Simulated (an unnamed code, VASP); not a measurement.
Si2BO3: VASP beside the unnamed code

INCAR

```
ALGO = Normal
EDIFF = 1E-6
EDIFFG = -0.04
ENCUT = 600
GGA = PE
IBRION = 2
ISIF = 3
ISMEAR = 0
ISPIN = 2
LASPH = True
LCHARG = False
LORBIT = 11
LREAL = False
LWAVE = False
MAGMOM = 0 0 0 1 1 1
NELM = 150
NSW = 90
PREC = Accurate
SIGMA = 0.1
```

File KPOINTS:

```
k-points
0
Gamma
  4 4 4
```

Contents of POSCAR:

```
Si2BO3
1.0
    4.1457066100      0.0000000000      0.0000000000
    0.0000000000      4.1457066100      0.0000000000
    0.0000000000      0.0000000000      4.4495762200
Si B O
2 1 3
Direct
    0.5000000000      0.0000000000      0.5039415500
    0.0000000000      0.5000000000      0.5039415500
    0.5000000000      0.5000000000      0.9305108100
    0.0000000000      0.0000000000      0.6909523200
    0.5000000000      0.0000000000      0.8634176800
    0.0000000000      0.5000000000      0.8634176800
```

Input for the unnamed code:

```yaml
crystal:
  lattice:
    - [4.14570661, 0.0, 0.0]
    - [0.0, 4.14570661, 0.0]
    - [0.0, 0.0, 4.44957622]
  atoms:
    - { symbol: Si, position: [0.5, 0.0, 0.50394155] }
    - { symbol: Si, position: [0.0, 0.5, 0.50394155] }
    - { symbol: B, position: [0.5, 0.5, 0.93051081] }
    - { symbol: O, position: [0.0, 0.0, 0.69095232], spin: 1.0 }
    - { symbol: O, position: [0.5, 0.0, 0.86341768], spin: 1.0 }
    - { symbol: O, position: [0.0, 0.5, 0.86341768], spin: 1.0 }
basis:
  ecutwfc: 420
kpoints:
  mp_grid: { grid: [4, 4, 4] }
hamiltonian:
  xc: pbe
scf:
  occupations: { method: gaussian, width: 0.1 }
  lower_state_search: "off"
output:
  forces: true
  stress: true
  eigenvalues: true
  populations: true
magnetization:
  spin_polarized: true
relax:
  adjacent_minimum: "off"
  f_tol: 0.04
  max_steps: 70
  cell: { stress_tol: 0.4 }
```

Alike in both runs: task relaxation of cell and atoms; functional PBE; k mesh 4 × 4 × 4; occupations gaussian, width 0.1 eV; collinear spin.

|  | VASP | unnamed code |
| --- | --- | --- |
| version | VASP 6.6.1 | unnamed code |
| potentials or method | VASP PAW PBE potentials, release 64 (Si, B, O) | scalar-relativistic, plane waves, PAW |
| plane-wave cutoff (eV) | 600 | 420 |
| valence electrons in the cell | 29 | 29 |

VASP gave:

* gap on the k mesh at the Fermi level, each at its own relaxed structure (eV): none
* net moment per atom (μB): 0.00
* relaxed volume (Å³/atom): 11.86
* relaxed length of the cell vector where the two differ most in proportion (Å): 4.750

Question: Which values does the unnamed code return?

Answer: gap on the k mesh at the Fermi level, each at its own relaxed structure (eV): none; net moment per atom (μB): 0.00; relaxed volume (Å³/atom): 12.14; relaxed length of the cell vector where the two differ most in proportion (Å): 4.859.

A gap of «none» marks a metal or a gap that the smearing closes. The unnamed code's warnings: filled band counts differ across k points, seeded moment not kept.

The k mesh is coarse, so the values compare programs but aren't converged.

Run times:

|  | VASP | unnamed code |
| --- | --- | --- |
| wall time | not given | 81 s |
| run on | 1 core | 1 thread |
| processor | Intel Xeon Platinum 8259CL (Skylake/Cascade Lake) | Intel Xeon Platinum 8488C (Sapphire Rapids) |
| launch command | `mpirun -np 1 vasp_std > vasp.out` | `dft run input.yaml --threads 1 --pin off --max-ram 2048MiB --backend cpu --events-out ev --progress --plain --runs-dir out` |

Each run was timed once on a shared host, so it is rough. The unnamed code's time covers its whole relaxation, of 14 steps. The unnamed code was a development build. These times show the scale of the cost.
